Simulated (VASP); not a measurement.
# I (Cmce) in VASP: a series of runs

Aim: see how the results for I move with the level of theory and the settings. Levels: revPBE, PBE. Tasks: single point.

Everything below comes from runs of VASP 6.6.1. Logs are shortened: lines on timing, memory, paths and dates and some standing lists are left out, and cuts for length are marked.

### Step 1. The cell of the first run

It takes space group Cmce (No. 64, orthorhombic). The conventional cell has a = 7.270 Å, b = 4.790 Å, c = 9.793 Å, α = 90.00°, β = 90.00°, γ = 90.00°. I (site symmetry m) has 3 I at 2.68 to 3.56 Å within 3.6 Å.

### Step 2. Single point, revPBE

INCAR reads:

```
  PREC = Accurate
  ENCUT = 520
  EDIFF = 1E-6
  ISMEAR = -1
  SIGMA = 0.05
  LREAL = F
  LASPH = T
  NELM = 100
  ALGO = Normal
  ISIF = 2
  LWAVE = F
  LCHARG = F
  GGA = RE
  NBANDS = 22
```

KPOINTS reads:

```
Automatic mesh
0
Gamma
  7 7 3
```

POSCAR reads:

```
I
1.0
    3.6350350000     -2.3950200000      0.0000000000
    3.6350350000      2.3950200000      0.0000000000
    0.0000000000      0.0000000000      9.7934400000
I
4
Direct
    0.6493000000      0.3507000000      0.3844000000
    0.1493000000      0.8507000000      0.1156000000
    0.3507000000      0.6493000000      0.6156000000
    0.8507000000      0.1493000000      0.8844000000
```

Potentials or basis: VASP PAW PBE potentials, release 64 (I).

The run is started by

```sh
$ cat potpaw_PBE.64/I/POTCAR > POTCAR
$ mpirun -np 1 vasp_std > vasp.out
```

OUTCAR:

```text
PREC = Accurate
   ENCUT = 520
   EDIFF = 1E-6
   ISMEAR = -1
   LREAL = F
   LASPH = T
   NELM = 100
   ISIF = 2
   GGA = RE

 ion  position               nearest neighbor table
   1  0.649  0.351  0.384-   3 2.68   2 3.56   2 3.56
   2  0.149  0.851  0.116-   4 2.68   1 3.56   1 3.56
   3  0.351  0.649  0.616-   1 2.68   4 3.56   4 3.56
   4  0.851  0.149  0.884-   2 2.68   3 3.56   3 3.56

  LATTYP: Found a base centered orthorhombic cell.
 ALAT       =     4.7900400000
 B/A-ratio  =     1.5177472422
 C/A-ratio  =     2.0445424255

  Lattice vectors:

 A1 = (  -3.6350350000,  -2.3950200000,   0.0000000000)
 A2 = (   3.6350350000,  -2.3950200000,   0.0000000000)
 A3 = (   0.0000000000,   0.0000000000,   9.7934400000)

Analysis of symmetry for initial positions (statically):
=====================================================================
 Subroutine PRICEL returns:
 Original cell was already a primitive cell.

 Routine SETGRP: Setting up the symmetry group for a
 base centered orthorhombic supercell.

 Subroutine GETGRP returns: Found  8 space group operations
 (whereof  4 operations were pure point group operations)
 out of a pool of  8 trial point group operations.

The static configuration has the point symmetry C_2h.
 The point group associated with its full space group is D_2h.

Analysis of symmetry for dynamics (positions and initial velocities):
=====================================================================
 Subroutine PRICEL returns:
 Original cell was already a primitive cell.

 Routine SETGRP: Setting up the symmetry group for a
 base centered orthorhombic supercell.

 Subroutine GETGRP returns: Found  8 space group operations
 (whereof  4 operations were pure point group operations)
 out of a pool of  8 trial point group operations.

The dynamic configuration has the point symmetry C_2h.
 The point group associated with its full space group is D_2h.

 Subroutine INISYM returns: Found  8 space group operations
 (whereof  4 operations are pure point group operations),
 and found     1 'primitive' translations

----------------------------------------------------------------------------------------

                                     Primitive cell

  volume of cell :     170.5230

  direct lattice vectors                    reciprocal lattice vectors
     3.635035000 -2.395020000  0.000000000     0.137550257 -0.208766524  0.000000000
     3.635035000  2.395020000  0.000000000     0.137550257  0.208766524  0.000000000
     0.000000000  0.000000000  9.793440000     0.000000000  0.000000000  0.102109167

  length of vectors
     4.353113857  4.353113857  9.793440000     0.250007070  0.250007070  0.102109167

  position of ions in fractional coordinates (direct lattice)
     0.649300000  0.350700000  0.384400000
     0.149300000  0.850700000  0.115600000
     0.350700000  0.649300000  0.615600000
     0.850700000  0.149300000  0.884400000

  ion indices of the primitive-cell ions
   primitive index   ion index
                 1           1
                 2           2
                 3           3
                 4           4

----------------------------------------------------------------------------------------

 KPOINTS: Automatic mesh

Automatic generation of k-mesh.
 Grid dimensions read from file:
 generate k-points for:    7    7    3

 Generating k-lattice:

  Cartesian coordinates                     Fractional coordinates (reciprocal lattice)
     0.019650037 -0.029823789  0.000000000     0.142857143  0.000000000  0.000000000
     0.019650037  0.029823789  0.000000000     0.000000000  0.142857143  0.000000000
     0.000000000  0.000000000  0.034036389     0.000000000  0.000000000  0.333333333

  Length of vectors
     0.035715296  0.035715296  0.034036389

  Shift w.r.t. Gamma in fractional coordinates (k-lattice)
     0.000000000  0.000000000  0.000000000

 Subroutine IBZKPT returns following result:
 ===========================================

 Found     32 irreducible k-points:

 Following reciprocal coordinates:
            Coordinates               Weight
  0.000000  0.000000  0.000000      1.000000
  0.142857  0.000000  0.000000      4.000000
  0.285714  0.000000  0.000000      4.000000
  0.428571  0.000000  0.000000      4.000000
  0.142857  0.142857  0.000000      2.000000
  0.285714  0.142857  0.000000      4.000000
[... 16 lines left out ...]
  0.428571  0.142857  0.333333      8.000000
 -0.428571  0.142857  0.333333      8.000000
 [... further k-points ...]
   k-points           NKPTS =     32   k-points in BZ     NKDIM =     32   number of bands    NBANDS=     22
   number of dos      NEDOS =    301   number of ions     NIONS =      4
   total plane-waves  NPLWV =  81920
   dimension x,y,z NGX =    32 NGY =   32 NGZ =   80
   dimension x,y,z NGXF=    64 NGYF=   64 NGZF=  160
   ions per type =               4
   NGX,Y,Z   is equivalent  to a cutoff of  12.22, 12.22, 13.58 a.u.
   NGXF,Y,Z  is equivalent  to a cutoff of  24.44, 24.44, 27.16 a.u.
 SYSTEM =  unknown system
   PREC   = accura    normal or accurate (medium, high low for compatibility)
   ISTART =      0    job   : 0-new  1-cont  2-samecut
   ICHARG =      2    charge: 1-file 2-atom 10-const
   ISPIN  =      1    spin polarized calculation?
   LNONCOLLINEAR =      F non collinear calculations
   LSORBIT =      F    spin-orbit coupling
   LASPH  =      T    aspherical Exc in radial PAW
   ENCUT  =  520.0 eV  38.22 Ry    6.18 a.u.   8.09  8.09 18.21*2*pi/ulx,y,z
   NELM   =    100;   NELMIN=  2; NELMDL= -5     # of ELM steps
   EDIFF  = 0.1E-05   stopping-criterion for ELM
   LREAL  =      F    real-space projection
   EDIFFG = 0.1E-04   stopping-criterion for IOM
   NSW    =      0    number of steps for IOM
   IBRION =     -1    ionic relax: 0-MD 1-quasi-New 2-CG
   NFREE  =      0    steps in history (QN), initial steepest desc. (CG)
   ISIF   =      2    stress and relaxation
   ISYM   =      2    0-nonsym 1-usesym 2-fastsym
   POTIM  = 0.5000    time-step for ionic-motion
   TEBEG  =    0.0;   TEEND  =   0.0 temperature during run
   PSTRESS=    0.0 pullay stress
   NELECT =      28.0000    total number of electrons
   NUPDOWN=      -1.0000    fix difference up-down
   EMIN   =  10.00;   EMAX   =-10.00  energy-range for DOS
   EFERMI =   0.00;   METHOD = LEGACY
   ISMEAR =    -1;   SIGMA  =   0.05  broadening in eV -4-tet -1-fermi 0-gaus
   EFERMI_NEDOS =   21; number of points for ismear=-14 and -15
   IALGO  =     38    algorithm
   IMIX   =      4    mixing-type and parameters
     AMIX     =   0.40;   BMIX     =  1.00
     AMIX_MAG =   1.60;   BMIX_MAG =  1.00
  volume/ion in A,a.u.               =      42.63       287.69
  Fermi-wavevector in a.u.,A,eV,Ry     =   0.896465  1.694073 10.934307  0.803649
  Thomas-Fermi vector in A             =   2.018926
   LORBIT       =      0    0 simple, 1 ext, 2 COOP (PROOUT), +10 PAW based schemes
   GGA     = RE    functional components
   LHFCALC =     F    Hartree Fock is set to
   AEXX    =    0.0000 exact exchange contribution
   IVDW    =     0    specifies the selected vdW correction
   LEPSILON=     F    determine dielectric tensor
   LRPA    =     F    only Hartree local field effects (RPA)
 non-spin polarized calculation
  energy-cutoff  :      520.00
  volume of cell :      170.52
 maximum number of plane-waves:      4633
   NGX = 17   NGY = 17   NGZ = 37

 number of electron      28.0000001 magnetization

 Free energy of the ion-electron system (eV)
  ---------------------------------------------------
  ext. energy  EPLUGINS =         0.00000000
  ---------------------------------------------------
  free energy    TOTEN  =        -4.83519682 eV

  energy without entropy =       -4.83519653  energy(sigma->0) =       -4.83519668

 E-fermi :   3.2684     XC(G=0):  -7.8367

 val. band max:        2.5764867162   @ k =   0.0000   0.0000   0.0000
 cond. band min:       3.9477113230   @ k =   0.4286   0.4286   0.0000
 fundamental gap:      1.3712246068
 Fermi energy:         3.2684465957

 k-point     1 :       0.0000    0.0000    0.0000
  band No.  band energies     occupation
      1     -10.9657      2.00000
      2     -10.5090      2.00000
      3      -8.8999      2.00000
      4      -7.9521      2.00000
      5      -1.9275      2.00000
      6      -0.5856      2.00000
[... 14 lines left out ...]
     21      10.1242      0.00000
     22      10.1792      0.00000

 k-point     2 :       0.1429    0.0000    0.0000
  band No.  band energies     occupation
      1     -10.9040      2.00000
      2     -10.4844      2.00000
      3      -8.8516      2.00000
      4      -8.0025      2.00000
      5      -1.9154      2.00000
      6      -0.7391      2.00000
[... 14 lines left out ...]
     21       9.7368      0.00000
     22      10.0987      0.00000

 k-point     3 :       0.2857    0.0000    0.0000
  band No.  band energies     occupation
      1     -10.7445      2.00000
      2     -10.4402      2.00000
      3      -8.7222      2.00000
      4      -8.1444      2.00000
      5      -1.9232      2.00000
      6      -1.2045      2.00000
[... 14 lines left out ...]
     21      10.1108      0.00000
     22      10.8150      0.00000

 k-point     4 :       0.4286    0.0000    0.0000
  band No.  band energies     occupation
      1     -10.5617      2.00000
      2     -10.4484      2.00000
      3      -8.5437      2.00000
      4      -8.3414      2.00000
      5      -1.9147      2.00000
      6      -1.6885      2.00000
[... 14 lines left out ...]
     21      10.5726      0.00000
     22      11.2348      0.00000

 k-point     5 :       0.1429    0.1429    0.0000
  band No.  band energies     occupation
      1     -10.9114      2.00000
      2     -10.4687      2.00000
      3      -8.8531      2.00000
      4      -7.9438      2.00000
      5      -1.8823      2.00000
      6      -0.6440      2.00000
[... 14 lines left out ...]
     21      10.1313      0.00000
     22      10.2713      0.00000

 k-point     6 :       0.2857    0.1429    0.0000
  band No.  band energies     occupation
      1     -10.8102      2.00000
      2     -10.4192      2.00000
      3      -8.7713      2.00000
      4      -7.9953      2.00000
      5      -1.8498      2.00000
      6      -0.8489      2.00000
[... 14 lines left out ...]
     21      10.0279      0.00000
     22      10.5087      0.00000

 k-point     7 :       0.4286    0.1429    0.0000
  band No.  band energies     occupation
      1     -10.6493      2.00000
      2     -10.3901      2.00000
      3      -8.6377      2.00000
      4      -8.1576      2.00000
      5      -1.8704      2.00000
      6      -1.3419      2.00000
[... 324 lines left out ...]
      6      -1.5591      2.00000
[... 14 lines left out ...]
     21      10.9322      0.00000
     22      11.2878      0.00000

 k-point    21 :       0.1429    0.1429    0.3333
  band No.  band energies     occupation
      1     -10.8242      2.00000
      2     -10.6101      2.00000
      3      -8.6058      2.00000
      4      -8.1596      2.00000
      5      -1.6186      2.00000
      6      -1.0337      2.00000
[... 14 lines left out ...]
     21      10.1092      0.00000
     22      10.1681      0.00000

 k-point    22 :       0.2857    0.1429    0.3333
  band No.  band energies     occupation
      1     -10.7312      2.00000
      2     -10.5408      2.00000
      3      -8.5607      2.00000
      4      -8.1785      2.00000
      5      -1.6484      2.00000
      6      -1.1751      2.00000
[... 14 lines left out ...]
     21       9.9707      0.00000
     22      10.1376      0.00000

 k-point    23 :       0.4286    0.1429    0.3333
  band No.  band energies     occupation
      1     -10.5931      2.00000
      2     -10.4650      2.00000
      3      -8.5105      2.00000
      4      -8.2721      2.00000
      5      -1.7185      2.00000
      6      -1.3901      2.00000
[... 14 lines left out ...]
     21      10.0565      0.00000
     22      10.4396      0.00000

 k-point    24 :      -0.4286    0.1429    0.3333
  band No.  band energies     occupation
      1     -10.4938      2.00000
      2     -10.4641      2.00000
      3      -8.4564      2.00000
      4      -8.4048      2.00000
      5      -1.6732      2.00000
      6      -1.5961      2.00000
[... 14 lines left out ...]
     21      10.7403      0.00000
     22      11.1773      0.00000

 [... further k-points ...]

------------------------ aborting loop because EDIFF is reached ----------------------------------------

  FORCE on cell =-STRESS in cart. coord.  units (eV):
  Direction    XX          YY          ZZ          XY          YZ          ZX
  --------------------------------------------------------------------------------------
  -------------------------------------------------------------------------------------
  Total        2.3878338      2.5148140      3.9349670      0.0000000      0.0000000      0.0000000
  in kB       22.4352890     23.6283532     36.9716367      0.0000000      0.0000000      0.0000000
  external PRESSURE =      27.6784263 kB  Pullay stress =       0.0000000 kB

 VOLUME and BASIS-vectors are now :
 -----------------------------------------------------------------------------
  energy-cutoff  :      520.00
  volume of cell :      170.52
      direct lattice vectors                 reciprocal lattice vectors
     3.635035000 -2.395020000  0.000000000     0.137550257 -0.208766524  0.000000000
     3.635035000  2.395020000  0.000000000     0.137550257  0.208766524  0.000000000
     0.000000000  0.000000000  9.793440000     0.000000000  0.000000000  0.102109167

 POSITION                                       TOTAL-FORCE (eV/Angst)
 -----------------------------------------------------------------------------------
      3.63503     -0.71515      3.76460         0.000000     -0.384004     -0.731048
      3.63503      1.67987      1.13212         0.000000     -0.384004      0.731048
      3.63503      0.71515      6.02884         0.000000      0.384004      0.731048
      3.63503     -1.67987      8.66132         0.000000      0.384004     -0.731048
 -----------------------------------------------------------------------------------
    total drift:                               -0.000000     -0.000000      0.000000

  FREE ENERGIE OF THE ION-ELECTRON SYSTEM (eV)
  ---------------------------------------------------
  free  energy   TOTEN  =        -4.8351968248 eV

  energy  without entropy=       -4.8351965317  energy(sigma->0) =       -4.83519668
```

Run time: 37 s. Hardware: 1 thread of Intel Xeon 6975P-C (Granite Rapids), shared host; peak memory 0.29 GiB.

Results:

* Free energy: -4.8352 eV
* Pressure: 2.8 GPa
* Largest force: 0.826 eV/Å
* Band gap on the k mesh: 1.37 eV (least direct gap 1.45 eV)

Forces on the atoms (eV/Å):
```
I    0.000 -0.384 -0.731
I    0.000 -0.384  0.731
I    0.000  0.384  0.731
I    0.000  0.384 -0.731
```

Caveat: this functional lacks dispersion, which holds the molecules together, so the pressure and a relaxed volume are unreliable; the PAW data sets were made with another functional, which shifts forces and pressure a little; spin-orbit coupling is left out, which moves the levels of the heavy elements. A k mesh can miss the band edges.

[end of part 1 of 2]
